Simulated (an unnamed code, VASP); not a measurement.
Lu3Au in VASP and in the unnamed code

INCAR

```
PREC = Accurate
ENCUT = 600
EDIFF = 1E-7
ISMEAR = 0
SIGMA = 0.1
LREAL = F
LASPH = T
NELM = 120
ALGO = Normal
ISIF = 3
LWAVE = F
LCHARG = F
GGA = PE
IBRION = 2
NSW = 100
EDIFFG = -0.01
GGA_COMPAT = F
NELMIN = 4
```

The input KPOINTS:

```
regular mesh
0
Gamma
  12 12 12
```

File POSCAR:

```
Lu3Au
1.0
    0.0000000000      3.7045423200      3.7045423200
    3.7045423200      0.0000000000      3.7045423200
    3.7045423200      3.7045423200      0.0000000000
Lu Au
3 1
Direct
    0.2500000000      0.2500000000      0.2500000000
    0.7500000000      0.7500000000      0.7500000000
    0.5000000000      0.5000000000      0.5000000000
    0.0000000000      0.0000000000      0.0000000000
```

Input for the unnamed code:

```yaml
crystal:
  lattice:
    - [0.0, 3.70454232, 3.70454232]
    - [3.70454232, 0.0, 3.70454232]
    - [3.70454232, 3.70454232, 0.0]
  atoms:
    - { symbol: Lu, position: [0.25, 0.25, 0.25] }
    - { symbol: Lu, position: [0.75, 0.75, 0.75] }
    - { symbol: Lu, position: [0.5, 0.5, 0.5] }
    - { symbol: Au, position: [0.0, 0.0, 0.0] }
basis:
  ecutwfc: 420
kpoints:
  mp_grid: { grid: [12, 12, 12] }
hamiltonian:
  xc: pbe
scf:
  occupations: { method: gaussian, width: 0.1 }
output:
  forces: true
  stress: true
  eigenvalues: true
  write_density: true
  write_potential: true
  elf: true
  volumetric_format: npy
relax:
  adjacent_minimum: "off"
  f_tol: 0.01
  max_steps: 80
  cell: { stress_tol: 0.05 }
```

Change from the starting cell: species swapped into the Li3Rh type (Fm-3m, No. 225).

Alike in both runs: task relaxation of cell and atoms; functional PBE; k mesh 12 × 12 × 12; occupations gaussian, width 0.1 eV; no spin polarisation.

```csv
,VASP,unnamed code
version,VASP 6.6.1,unnamed code
potentials or method,"VASP PAW PBE potentials, release 64 (Lu, Au)","scalar-relativistic, plane waves, PAW"
plane-wave cutoff (eV),600,420
valence electrons in the cell,86,94
```

The unnamed code gave:

- gap on the k mesh at the Fermi level, each at its own relaxed structure (eV): none
- relaxed volume (Å³/atom): 24.74
- relaxed length of the cell vector where the two differ most in proportion (Å): 5.192

Task: What did VASP give for the same quantities?

Result: gap on the k mesh at the Fermi level, each at its own relaxed structure (eV): none; relaxed volume (Å³/atom): 24.78; relaxed length of the cell vector where the two differ most in proportion (Å): 5.195.

A gap of «none» marks a metal or a gap that the smearing closes. VASP's potentials hold 86 valence electrons a cell and the unnamed code's 94, so a difference there can come from the potentials and not from the codes.

Neither program's run includes spin-orbit coupling.

Time and hardware:

|  | VASP | unnamed code |
| --- | --- | --- |
| wall time | not given | 82 s |
| run on | 1 core | 1 thread |
| processor | virtual AMD Turin | Intel Xeon Platinum 8488C (Sapphire Rapids) |
| launch command | `mpirun -np 1 vasp_std > vasp.out` | `dft run input.yaml --threads 1 --pin off --max-ram 2048MiB --backend cpu --events-out ev --progress --plain --runs-dir out` |

Each time is that of a single run on a host shared with other jobs, which can slow it. The unnamed code's time covers its whole relaxation, of 4 steps. The unnamed code was a development build. These times show the scale of the cost.
